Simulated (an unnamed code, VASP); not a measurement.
**One calculation of Ag, two programs**

INCAR

```
ALGO = Fast
EDIFF = 1E-7
ENCUT = 520
GGA = PS
ISIF = 2
ISMEAR = 0
LASPH = True
LCHARG = False
LREAL = False
LWAVE = False
NBANDS = 18
NELM = 100
PREC = Accurate
SIGMA = 0.15
```

File KPOINTS:

```
k-points
0
Gamma
  22 22 14
```

Contents of POSCAR:

```
Ag
1.0
   -1.6125573273      1.6125573273      1.6125573273
    1.6125573273     -1.6125573273      1.6125573273
    3.2251146547      3.2251146547      0.0000000000
Ag
2
Direct
   -0.0325569821     -0.0325569821      0.0000000000
    0.5325569821      0.5325569821      0.5000000000
```

Input for the unnamed code:

```yaml
crystal:
  lattice:
    - [-1.6125573273, 1.6125573273, 1.6125573273]
    - [1.6125573273, -1.6125573273, 1.6125573273]
    - [3.2251146547, 3.2251146547, 0.0]
  atoms:
    - { symbol: Ag, position: [-0.0325569821, -0.0325569821, 0.0] }
    - { symbol: Ag, position: [0.5325569821, 0.5325569821, 0.5] }
basis:
  ecutwfc: 420
kpoints:
  mp_grid: { grid: [22, 22, 14] }
hamiltonian:
  xc: pbesol
scf:
  occupations: { method: gaussian, width: 0.15 }
output:
  forces: true
  stress: true
  eigenvalues: true
```

Change from the starting cell: mode 5 (115.9 1/cm) frozen in, largest displacement +0.105 Å.

Alike in both runs: task single point; functional PBEsol; k mesh 22 × 22 × 14; occupations gaussian, width 0.15 eV; no spin polarisation.

|  | VASP | unnamed code |
| --- | --- | --- |
| version | VASP 6.6.1 | unnamed code |
| potentials or method | VASP PAW PBE potentials, release 64 (Ag) | scalar-relativistic, plane waves, PAW |
| plane-wave cutoff (eV) | 520 | 420 |
| valence electrons in the cell | 22 | 38 |

```csv
,VASP,unnamed code,unnamed code less VASP
gap on the k mesh at the Fermi level (eV),none,none,-
pressure (GPa),0.8,1.0,+0.23
"traceless stress, the component that is largest in VASP (GPa)",1.34,1.36,+0.023
rms of the force components (eV/Å),0.319,0.322,+0.0031
```

VASP's potentials were made for PBE, not for PBEsol. Atom by atom the forces differ by 0.003 eV/Å (rms over components). A gap of «none» marks a metal or a gap that the smearing closes. VASP's potentials hold 22 valence electrons a cell and the unnamed code's 38, so a difference there can come from the potentials and not from the codes.

Cost of the runs:

|  | unnamed code | VASP |
| --- | --- | --- |
| wall time | 8.6 s | not given |
| run on | 2 threads | 1 core |
| processor | Intel Xeon 6975P-C (Granite Rapids) | Intel Xeon Platinum 8488C (Sapphire Rapids) |
| launch command | `dft run input.yaml --threads 2 --pin off --max-ram 5120MiB --backend cpu --events-out ev --progress --plain --runs-dir out` | `mpirun -np 1 vasp_std > vasp.out` |

Each time is that of a single run on a host shared with other jobs, which can slow it. A time includes anything else that the run computed. The unnamed code was a development build. These times show the scale of the cost.
